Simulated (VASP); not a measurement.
Here is a VASP 6.6.1 calculation.

Contents of INCAR:

```
SYSTEM = SiC
PREC     = Accurate       ! precision mode
ENCUT    = 600            ! plane-wave cutoff, eV
EDIFF    = 1E-6           ! SCF threshold, eV
ISMEAR   = 0              ! smearing method
SIGMA    = 0.01           ! smearing width, eV
LREAL    = Auto         
LASPH    = .True.         ! aspherical terms in the spheres
NELM     = 120            ! most SCF steps
ALGO     = Normal         ! electronic algorithm
ISIF     = 2              ! what is computed and relaxed
LWAVE    = .False.        ! write WAVECAR
LCHARG   = .True.         ! write CHGCAR
GGA      = PE             ! functional
LELF     = .True.         ! ELF
LVHAR    = .True.       
NBANDS   = 86             ! bands
GGA_COMPAT= .False.
```

File KPOINTS:

```
Automatic mesh
0
Gamma
  4 4 3
  0 0 0
```

The input POSCAR:

```
SiC
1.0
    6.1460000000      0.0000000000      0.0000000000
   -3.0730000000      5.3225921317      0.0000000000
    0.0000000000      0.0000000000     10.0530000000
Si C
16 16
Direct
    0.0000000000      0.0000000000      0.1975000000
    0.0000000000      0.0000000000      0.6875000000
    0.1666666667      0.3333333333      0.4375000000
    0.3333333333      0.1666666667      0.9375000000
    0.0000000000      0.5000000000      0.1875000000
    0.0000000000      0.5000000000      0.6875000000
    0.1666666667      0.8333333333      0.4375000000
    0.3333333333      0.6666666667      0.9375000000
    0.5000000000      0.0000000000      0.1875000000
    0.5000000000      0.0000000000      0.6875000000
    0.6666666667      0.3333333333      0.4375000000
    0.8333333333      0.1666666667      0.9375000000
    0.5000000000      0.5000000000      0.1875000000
    0.5000000000      0.5000000000      0.6875000000
    0.6666666667      0.8333333333      0.4375000000
    0.8333333333      0.6666666667      0.9375000000
    0.0000000000      0.0000000000      0.0000000000
    0.0000000000      0.0000000000      0.5000000000
    0.1666666667      0.3333333333      0.2500000000
    0.3333333333      0.1666666667      0.7500000000
    0.0000000000      0.5000000000      0.0000000000
    0.0000000000      0.5000000000      0.5000000000
    0.1666666667      0.8333333333      0.2500000000
    0.3333333333      0.6666666667      0.7500000000
    0.5000000000      0.0000000000      0.0000000000
    0.5000000000      0.0000000000      0.5000000000
    0.6666666667      0.3333333333      0.2500000000
    0.8333333333      0.1666666667      0.7500000000
    0.5000000000      0.5000000000      0.0000000000
    0.5000000000      0.5000000000      0.5000000000
    0.6666666667      0.8333333333      0.2500000000
    0.8333333333      0.6666666667      0.7500000000
```

Potentials or basis: VASP PAW PBE potentials, release 64 (Si, C).

Run with:

```console
$ cat potpaw_PBE.64/Si/POTCAR potpaw_PBE.64/C/POTCAR > POTCAR
$ mpirun -np 1 vasp_std > vasp.out
```

**Question.** Predict the pressure.

**Answer.** 4.6 GPa.

**Question.** What does it give for the band gap on the k mesh?

**Answer.** 2.19 eV.

**Question.** What does it give for the largest force?

**Answer.** 2.198 eV/Å.

Forces in eV/Å, atoms in the order of the input:
```
Si   0.000  0.000 -2.198
Si   0.000  0.000  0.214
Si   0.000  0.173  0.177
Si  -0.198 -0.115  0.189
Si  -0.090 -0.052 -0.092
Si  -0.023 -0.013  0.115
Si   0.150 -0.086  0.177
Si   0.000  0.000  0.060
Si   0.000  0.104 -0.092
Si   0.000  0.026  0.115
Si   0.000  0.000  0.085
Si   0.198 -0.115  0.189
Si   0.090 -0.052 -0.092
Si   0.023 -0.013  0.115
Si  -0.150 -0.086  0.177
Si   0.000  0.229  0.189
C    0.000  0.000  0.773
C    0.000  0.000 -0.063
C    0.000  0.310  0.215
C    0.027  0.016 -0.227
C    0.002  0.001  0.077
C   -0.004 -0.003  0.022
C    0.269 -0.155  0.215
C    0.000  0.000 -0.182
C    0.000 -0.002  0.077
C    0.000  0.005  0.022
C    0.000  0.000 -0.113
C   -0.027  0.016 -0.227
C   -0.002  0.001  0.077
C    0.004 -0.003  0.022
C   -0.269 -0.155  0.215
C    0.000 -0.031 -0.227
```

Caveat: the cell stands under pressure; forces of over 1 eV/Å act on the atoms, so gaps and moduli don't describe the material at rest. A k mesh can miss the band edges.

Timing: the PBE single point behind this (32 atoms in its input) needed 12 min on one MPI rank of virtual AMD Turin. The host was shared with other jobs, which can slow a run.
